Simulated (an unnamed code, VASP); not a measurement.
ZnO in VASP and in the unnamed code

```xyz
4
Lattice="3.2301 0.0000 0.0000 -1.6150 2.7973 0.0000 0.0000 0.0000 5.2141" Properties=species:S:1:pos:R:3 pbc="T T T"
Zn    0.0000    1.8649    2.6072
Zn    1.6150    0.9324    0.0002
O     1.6150    0.9324    1.9760
O     0.0000    1.8649    4.5831
```

Alike in both runs: task single point; functional PBEsol; k mesh 6 × 6 × 4; occupations gaussian, width 0.02 eV; no spin polarisation.

|  | VASP | unnamed code |
| --- | --- | --- |
| version | VASP 6.6.1 | unnamed code |
| potentials or method | VASP PAW PBE potentials, release 64 (Zn, O_h) | scalar-relativistic, plane waves, PAW |
| plane-wave cutoff (eV) | 1340 | 420 |
| valence electrons in the cell | 36 | 36 |

```tsv
	VASP	unnamed code	unnamed code less VASP
gap on the k mesh at the Fermi level (eV)	0.69	0.70	+0.012
least direct gap on the mesh (eV)	0.69	0.70	+0.012
pressure (GPa)	0.8	0.0	-0.82
```

VASP's potentials were made for PBE, not for PBEsol. The functional is the same, so the differences come from potentials, cutoffs and numerics.

Time and hardware:

|  | VASP | unnamed code |
| --- | --- | --- |
| wall time | not given | 3.1 s |
| run on | 1 core | 2 threads |
| processor | Intel Xeon Platinum 8259CL (Skylake/Cascade Lake) | Intel Xeon at 2.5 GHz (Skylake/Cascade Lake) |
| launch command | `mpirun -np 1 vasp_std > vasp.out` | `dft run input.yaml --threads 2 --pin off --max-ram 5120MiB --backend cpu --events-out ev --progress --plain --runs-dir out` |

Each run was timed once on a host shared with other jobs, which can slow it. A run may also have computed things that aren't shown. The unnamed code was a development build.
